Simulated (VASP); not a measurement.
Set up this calculation in VASP 6.6.1, as the native input.

| Quantity | Value |
| --- | --- |
| Task | single point |
| Functional | LDA |
| Potentials or basis | VASP PAW LDA potentials, release 64 (Sn_d, Se, S) |
| Cutoff | 500 eV |
| k mesh | 6 × 6 × 4 |
| Occupations | gaussian, width 0.1 eV |
| Spin | no spin polarisation |
| Dipole correction | no |
| Further INCAR settings | ALGO = Normal; EDIFF = 1e-06; NBANDS = 20 |

The structure of SnSeS lies in POSCAR:

```
SnSeS
1.0
    3.7602027100      0.0000000000      0.0000000000
   -1.8801013550      3.2564310702      0.0000000000
    0.0000000000      0.0000000000      6.3640250100
Sn Se S
1 1 1
Direct
    0.3333333300      0.6666666700      0.0076460600
    0.0000000000      0.0000000000      0.7577104000
    0.6666666700      0.3333333300      0.2346445400
```

These files were run (other wordings do the same):

INCAR

```
  PREC = Accurate
  ENCUT = 500
  EDIFF = 1E-6
  ISMEAR = 0
  SIGMA = 0.1
  LREAL = False
  LASPH = True
  NELM = 120
  ALGO = Normal
  ISIF = 2
  LWAVE = False
  LCHARG = True
  LELF = True
  LVHAR = True
  NBANDS = 20
  GGA_COMPAT = False
```

KPOINTS

```
regular mesh
0
Gamma
  6 6 4
```

Potentials or basis: VASP PAW LDA potentials, release 64 (Sn_d, Se, S).

Run with:

```console
$ cat potpaw_LDA.64/Sn_d/POTCAR potpaw_LDA.64/Se/POTCAR potpaw_LDA.64/S/POTCAR > POTCAR
$ mpirun -np 1 vasp_std > vasp.out
```

Results of the run:

The pressure is -2.2 GPa, the largest force is 0.069 eV/Å and the band gap on the k mesh is 0.86 eV (least direct gap 1.21 eV).

Caveat: spin-orbit coupling is left out, which moves the levels of the heavy elements.

Wall time 46 s on 1 thread of AMD EPYC 7R43 64-Core Processor (Zen 3) (shared host), peak memory 0.14 GiB.
